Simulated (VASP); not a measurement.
# Bi2Te2Se (R-3m) in VASP: single point with PBEsol

Aim: the single point of Bi2Te2Se with PBEsol.

Program: VASP 6.6.1. These are calculated values, not measurements. Logs are shortened: lines on timing, memory, paths and dates and some standing lists are left out, and cuts for length are marked.

## Step 1: The cell of the first run

Symmetry: R-3m, No. 166, trigonal system. The conventional cell has a = 4.322 Å, b = 4.322 Å, c = 31.757 Å, α = 90.00°, β = 90.00°, γ = 120.00°. Bi (site symmetry 3m) has 3 Te at 3.05 Å and 3 Se at 3.11 Å within 4.0 Å. Within 4.0 Å of Te (site symmetry 3m) lie 3 Bi at 3.05 Å. Within 4.1 Å of Se (site symmetry -3m) lie 6 Bi at 3.11 Å.

## Step 2: Single point, PBEsol

Contents of INCAR:

```
SYSTEM = Bi2Te2Se
PREC     = Accurate       ! precision mode
ENCUT    = 500            ! plane-wave cutoff, eV
EDIFF    = 1E-6           ! SCF threshold, eV
ISMEAR   = 0              ! smearing method
SIGMA    = 0.01           ! smearing width, eV
LREAL    = .False.        ! projectors in reciprocal space
LASPH    = .True.         ! aspherical terms in the spheres
NELM     = 120            ! most SCF steps
ALGO     = Normal         ! electronic algorithm
ISIF     = 2              ! what is computed and relaxed
LWAVE    = .False.        ! write WAVECAR
LCHARG   = .True.         ! write CHGCAR
GGA      = PS             ! functional
LELF     = .True.         ! ELF
LVHAR    = .True.       
NBANDS   = 32             ! bands
GGA_COMPAT= .False.
```

Contents of KPOINTS:

```
regular mesh
0
Gamma
  6 6 6
  0 0 0
```

Contents of POSCAR:

```
Bi2Te2Se
1.0
    2.1609690000      1.2476360000     10.5855710000
   -2.1609690000      1.2476360000     10.5855710000
    0.0000000000     -2.4952720000     10.5855710000
Bi Te Se
2 2 1
Direct
    0.6082790000      0.6082790000      0.6082790000
    0.3917210000      0.3917210000      0.3917210000
    0.2195950000      0.2195950000      0.2195950000
    0.7804050000      0.7804050000      0.7804050000
    0.0000000000      0.0000000000      0.0000000000
```

Potentials or basis: VASP PAW PBE potentials, release 64 (Bi_d, Te, Se).

On the command line:

```bash
$ cat potpaw_PBE.64/Bi_d/POTCAR potpaw_PBE.64/Te/POTCAR potpaw_PBE.64/Se/POTCAR > POTCAR
$ mpirun -np 1 vasp_std > vasp.out
```

OUTCAR:

```text
SYSTEM = Bi2Te2Se
   PREC = Accurate
   ENCUT = 500
   EDIFF = 1E-6
   ISMEAR = 0
   LREAL = .False.
   LASPH = .True.
   NELM = 120
   ISIF = 2
   GGA = PS

 ion  position               nearest neighbor table
   1  0.608  0.608  0.608-   3 3.05   3 3.05   3 3.05   5 3.11   5 3.11   5 3.11
   2  0.392  0.392  0.392-   4 3.05   4 3.05   4 3.05   5 3.11   5 3.11   5 3.11
   3  0.220  0.220  0.220-   1 3.05   1 3.05   1 3.05
   4  0.780  0.780  0.780-   2 3.05   2 3.05   2 3.05
   5  0.000  0.000  0.000-   1 3.11   2 3.11   1 3.11   1 3.11   2 3.11   2 3.11

  LATTYP: Found a trigonal (rhomboedric) cell.
 ALAT       =    10.8756928976
 COS(alpha) =     0.9210388985

  Lattice vectors:

 A1 = (   2.1609690000,   1.2476360000,  10.5855710000)
 A2 = (  -2.1609690000,   1.2476360000,  10.5855710000)
 A3 = (   0.0000000000,  -2.4952720000,  10.5855710000)

Analysis of symmetry for initial positions (statically):
=====================================================================
 Subroutine PRICEL returns:
 Original cell was already a primitive cell.

 Routine SETGRP: Setting up the symmetry group for a
 trigonal (rhombohedral) supercell.

 Subroutine GETGRP returns: Found 12 space group operations
 (whereof 12 operations were pure point group operations)
 out of a pool of 12 trial point group operations.

The static configuration has the point symmetry D_3d.

Analysis of symmetry for dynamics (positions and initial velocities):
=====================================================================
 Subroutine PRICEL returns:
 Original cell was already a primitive cell.

 Routine SETGRP: Setting up the symmetry group for a
 trigonal (rhombohedral) supercell.

 Subroutine GETGRP returns: Found 12 space group operations
 (whereof 12 operations were pure point group operations)
 out of a pool of 12 trial point group operations.

The dynamic configuration has the point symmetry D_3d.

 Subroutine INISYM returns: Found 12 space group operations
 (whereof 12 operations are pure point group operations),
 and found     1 'primitive' translations

----------------------------------------------------------------------------------------

                                     Primitive cell

  volume of cell :     171.2387

  direct lattice vectors                    reciprocal lattice vectors
     2.160969000  1.247636000 10.585571000     0.231377683  0.133585971  0.031489405
    -2.160969000  1.247636000 10.585571000    -0.231377683  0.133585971  0.031489405
[... 92 lines left out ...]
   LREAL  =      F    real-space projection
   EDIFFG = 0.1E-04   stopping-criterion for IOM
   NSW    =      0    number of steps for IOM
   IBRION =     -1    ionic relax: 0-MD 1-quasi-New 2-CG
   NFREE  =      0    steps in history (QN), initial steepest desc. (CG)
   ISIF   =      2    stress and relaxation
   ISYM   =      2    0-nonsym 1-usesym 2-fastsym
   POTIM  = 0.5000    time-step for ionic-motion
   TEBEG  =    0.0;   TEEND  =   0.0 temperature during run
   PSTRESS=    0.0 pullay stress
   NELECT =      48.0000    total number of electrons
   NUPDOWN=      -1.0000    fix difference up-down
   EMIN   =  10.00;   EMAX   =-10.00  energy-range for DOS
   EFERMI =   0.00;   METHOD = LEGACY
   ISMEAR =     0;   SIGMA  =   0.01  broadening in eV -4-tet -1-fermi 0-gaus
   EFERMI_NEDOS =   21; number of points for ismear=-14 and -15
   IALGO  =     38    algorithm
   IMIX   =      4    mixing-type and parameters
     AMIX     =   0.40;   BMIX     =  1.00
     AMIX_MAG =   1.60;   BMIX_MAG =  1.00
  volume/ion in A,a.u.               =      34.25       231.12
  Fermi-wavevector in a.u.,A,eV,Ry     =   1.071407  2.024666 15.618312  1.147914
  Thomas-Fermi vector in A             =   2.207147
   LORBIT       =      0    0 simple, 1 ext, 2 COOP (PROOUT), +10 PAW based schemes
   GGA     = PS    functional components
   LHFCALC =     F    Hartree Fock is set to
   AEXX    =    0.0000 exact exchange contribution
   IVDW    =     0    specifies the selected vdW correction
   LEPSILON=     F    determine dielectric tensor
   LRPA    =     F    only Hartree local field effects (RPA)
 non-spin polarized calculation
 Gauss-broadening in eV      SIGMA  =   0.01
  energy-cutoff  :      500.00
  volume of cell :      171.24
 maximum number of plane-waves:      4376
   NGX = 39   NGY = 39   NGZ = 39

 number of electron      48.0000004 magnetization

 Free energy of the ion-electron system (eV)
  ---------------------------------------------------
  ext. energy  EPLUGINS =         0.00000000
  ---------------------------------------------------
  free energy    TOTEN  =       -20.90017626 eV

  energy without entropy =      -20.90017626  energy(sigma->0) =      -20.90017626

 E-fermi :   4.7555     XC(G=0):  -9.1876

 val. band max:        4.6483667387   @ k =   0.0000   0.0000   0.0000
 cond. band min:       5.0451545794   @ k =   0.0000   0.0000   0.0000
 fundamental gap:      0.3967878407
 Fermi energy:         4.7554645250

 k-point     1 :       0.0000    0.0000    0.0000
  band No.  band energies     occupation
      1     -18.1014      2.00000
      2     -18.1014      2.00000
      3     -18.0991      2.00000
      4     -18.0991      2.00000
      5     -18.0914      2.00000
      6     -18.0898      2.00000
[... 829 lines left out ...]
     31       9.2375      0.00000
     32      10.5340      0.00000

 [... further k-points ...]

------------------------ aborting loop because EDIFF is reached ----------------------------------------

  FORCE on cell =-STRESS in cart. coord.  units (eV):
  Direction    XX          YY          ZZ          XY          YZ          ZX
  --------------------------------------------------------------------------------------
  -------------------------------------------------------------------------------------
  Total       -1.5519111     -1.5519110     -1.5600657      0.0000000      0.0000000      0.0000000
  in kB      -14.5202950    -14.5202942    -14.5965929      0.0000000      0.0000000      0.0000000
  external PRESSURE =     -14.5457274 kB  Pullay stress =       0.0000000 kB

 VOLUME and BASIS-vectors are now :
 -----------------------------------------------------------------------------
  energy-cutoff  :      500.00
  volume of cell :      171.24
      direct lattice vectors                 reciprocal lattice vectors
     2.160969000  1.247636000 10.585571000     0.231377683  0.133585971  0.031489405
    -2.160969000  1.247636000 10.585571000    -0.231377683  0.133585971  0.031489405
     0.000000000 -2.495272000 10.585571000     0.000000000 -0.267171942  0.031489405

 POSITION                                       TOTAL-FORCE (eV/Angst)
 -----------------------------------------------------------------------------------
      0.00000      0.00000     19.31694         0.000000     -0.000000      0.070827
      0.00000      0.00000     12.43977         0.000000      0.000000     -0.070827
      0.00000      0.00000      6.97362         0.000000      0.000000      0.008389
      0.00000      0.00000     24.78310         0.000000     -0.000000     -0.008389
      0.00000      0.00000      0.00000         0.000000     -0.000000     -0.000000
 -----------------------------------------------------------------------------------
    total drift:                                0.000000      0.000000      0.000000

  FREE ENERGIE OF THE ION-ELECTRON SYSTEM (eV)
  ---------------------------------------------------
  free  energy   TOTEN  =       -20.9001762590 eV

  energy  without entropy=      -20.9001762590  energy(sigma->0) =      -20.90017626
```

OSZICAR:

```text
N       E                     dE             d eps       ncg     rms          rms(c)
DAV:   1     0.428924266660E+03    0.42892E+03   -0.21629E+04  2048   0.143E+03
DAV:   2     0.257028094722E+02   -0.40322E+03   -0.38726E+03  2136   0.369E+02
DAV:   3    -0.193742167691E+02   -0.45077E+02   -0.42900E+02  2696   0.135E+02
DAV:   4    -0.212764351766E+02   -0.19022E+01   -0.18971E+01  2232   0.298E+01
DAV:   5    -0.213550623381E+02   -0.78627E-01   -0.78621E-01  2952   0.607E+00    0.631E+00
DAV:   6    -0.208980876030E+02    0.45697E+00   -0.59225E-01  2592   0.546E+00    0.459E+00
DAV:   7    -0.209032101972E+02   -0.51226E-02   -0.30350E-01  2584   0.217E+00    0.141E+00
DAV:   8    -0.208997350452E+02    0.34752E-02   -0.19671E-02  2328   0.104E+00    0.509E-01
DAV:   9    -0.209001882148E+02   -0.45317E-03   -0.56965E-03  2296   0.378E-01    0.781E-02
DAV:  10    -0.209001480634E+02    0.40151E-04   -0.29159E-04  2728   0.118E-01    0.407E-02
DAV:  11    -0.209001713953E+02   -0.23332E-04   -0.86699E-05  2344   0.475E-02    0.206E-02
DAV:  12    -0.209001759555E+02   -0.45602E-05   -0.13716E-05  2160   0.240E-02    0.413E-03
DAV:  13    -0.209001762590E+02   -0.30351E-06   -0.81954E-07  1616   0.616E-03
   1 F= -.20900176E+02 E0= -.20900176E+02  d E =-.401488E-54
```

stdout:

```text
POSCAR found type information on POSCAR BiTeSe
 POSCAR found :  3 types and       5 ions
 scaLAPACK will be used
 -----------------------------------------------------------------------------
|                                                                             |
|                                                                             |
|     You enforced a specific xc type in the INCAR file but a different       |
|     I HOPE YOU KNOW WHAT YOU ARE DOING!                                     |
|                                                                             |
 -----------------------------------------------------------------------------

 LDA part: xc-table for (Slater+PW92), standard interpolation
 POSCAR, INCAR and KPOINTS ok, starting setup
 FFT: planning ... GRIDC
 FFT: planning ... GRID_SOFT
 FFT: planning ... GRID
 WAVECAR not read
 entering main loop
```

It took 12 min on 1 thread of Intel Xeon 8481C, shared host; peak memory 1 GiB.

Results:

```
Free energy            : -20.9002 eV
Pressure               : -1.5 GPa
Largest force          : 0.071 eV/Å
Band gap on the k mesh : 0.40 eV
```

Forces on the atoms (eV/Å):
```
Bi   0.000  0.000  0.071
Bi   0.000  0.000 -0.071
Te   0.000  0.000  0.008
Te   0.000  0.000 -0.008
Se   0.000  0.000  0.000
```

Caveat: the PAW data sets were made with another functional, which shifts forces and pressure a little; spin-orbit coupling is left out, which moves the levels of the heavy elements. A k mesh can miss the band edges.
